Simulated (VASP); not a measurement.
Here is a VASP 6.6.1 calculation.

INCAR

```
SYSTEM = MoS2
ALGO = Normal ; EDIFF = 1E-7
EDIFFG = -0.01 ; ENCUT = 600
GGA = PE ; IBRION = 2
ISIF = 4 ; ISMEAR = 0
LASPH = .True. ; LCHARG = .False.
LREAL = .False. ; LWAVE = .False.
NELM = 100 ; NSW = 50
PREC = Accurate ; SIGMA = 0.02
```

File KPOINTS:

```
k-points
0
Gamma
  12 12 2
  0 0 0
```

The input POSCAR:

```
MoS2
1.0
    3.2154082105      0.0000000000      0.0000000000
   -1.6077041053      2.7846251938      0.0000000000
    0.0000000000      0.0000000000     15.3325481925
Mo S
2 4
Direct
    0.3333333333      0.6666666667      0.2500000000
    0.6666666667      0.3333333333      0.7500000000
    0.3333333333      0.6666666667      0.6471046287
    0.6666666667      0.3333333333      0.1471046287
    0.3333333333      0.6666666667      0.8528953713
    0.6666666667      0.3333333333      0.3528953713
```

Potentials or basis: VASP PAW PBE potentials, release 64 (Mo_sv, S).

Launch:

```console
$ cat potpaw_PBE.64/Mo_sv/POTCAR potpaw_PBE.64/S/POTCAR > POTCAR
$ mpirun -np 1 vasp_std > vasp.out
```

Q: What does it give for the band gap on the k mesh?

A: 1.52 eV (least direct gap 1.67 eV).

Final structure:
```
CELL_PARAMETERS angstrom
3.18576 0.00000 0.00000
-1.59288 2.75895 0.00000
0.00000 0.00000 15.61922
ATOMIC_POSITIONS crystal
Mo 0.33333 0.66667 0.25000
Mo 0.66667 0.33333 0.75000
S 0.33333 0.66667 0.65001
S 0.66667 0.33333 0.15001
S 0.33333 0.66667 0.84999
S 0.66667 0.33333 0.34999
```

 A k mesh can miss the band edges.

Timing: the PBE cell relaxation behind this (6 atoms in its input) took 28 min of wall time on one MPI rank of virtual AMD Turin. The host was shared, so the time is rough.
